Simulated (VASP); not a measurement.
Runs of VASP 6.6.1 on HfO2. The structure is that of space group P4_2/nmc (No. 137), or close to it. The cells are those of the table. 

```csv
cell,gap on the mesh (eV),pressure (GPa),largest force (eV/Å)
"a = 3.498, b = 3.498, c = 5.084 Å, 6 atoms",4.93,21.7,0.42
"a = 3.570, b = 3.570, c = 5.189 Å, 6 atoms",(b),3.6,0.04
"a = 3.639, b = 3.639, c = 5.290 Å, 6 atoms",4.48,-9.7,0.26
"a = 3.534, b = 3.534, c = 5.137 Å, 6 atoms",4.83,(a),0.22
```

Alike in all rows: task single point; level PBE; potentials or basis VASP PAW PBE potentials, release 64 (Hf_pv, O); no spin polarisation; k mesh 6 × 6 × 4; cutoff (eV) 600; smearing gaussian 0.01 eV.

Fill in the values left out.

(a) 12.0; (b) 4.72.

Caveats: spin-orbit coupling is left out, which moves the levels of the heavy elements; the cell stands under pressure (at least some runs); the cell stands under tension (at least some runs).

A k mesh can miss the band edges, and the runs leave out spin-orbit coupling on Hf.

Time and hardware: 4 timed runs behind this (PBE single point; inputs of 6 atoms) needed 62 to 72 s of wall time each, on one MPI rank of Intel Xeon (Emerald Rapids). Launch command: `mpirun -np 1 vasp_std > vasp.out`. The hosts were shared, so the times are rough.
